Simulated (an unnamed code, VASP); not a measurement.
C in VASP and in the unnamed code

```
CELL_PARAMETERS angstrom
0.00000 1.81654 1.79667
1.68410 0.00000 1.79667
1.68410 1.81654 0.00000
ATOMIC_POSITIONS crystal
C 0.50000 0.50000 0.50000
C 0.75000 0.75000 0.75000
```

Change from the starting cell: strain +e along x and -e along y -0.0375, strain +e along z and -e/2 along x and y +0.0175.

Alike in both runs: task single point; functional LDA; k mesh 12 × 12 × 12; occupations gaussian, width 0.05 eV; no spin polarisation.

|  | VASP | unnamed code |
| --- | --- | --- |
| version | VASP 6.6.1 | unnamed code |
| potentials or method | VASP PAW LDA potentials, release 64 (C_h), cutoff 910 eV | scalar-relativistic, plane waves, PAW |
| valence electrons in the cell | 8 | 8 |

```tsv
	VASP	unnamed code	unnamed code less VASP
gap on the k mesh at the Fermi level (eV)	2.45	2.46	+0.009
least direct gap on the mesh (eV)	4.44	4.43	-0.003
```

LDA's correlation is that of Perdew and Zunger in VASP and of Perdew and Wang (1992) in the unnamed code.

Noted on VASP's run: the cutoff is short for stress, so the pressure is rough.

Cost of the runs:

- unnamed code: 2.1 s of wall time on 1 thread of an Arm Neoverse V2, started by `dft run input.yaml --threads 1 --pin off --max-ram 2048MiB --backend cpu --events-out ev --progress --plain --runs-dir out`.

Each run was timed once on a host shared with other jobs, which can slow it. A run may also have computed things that aren't shown. The unnamed code was a development build. These times show the scale of the cost.
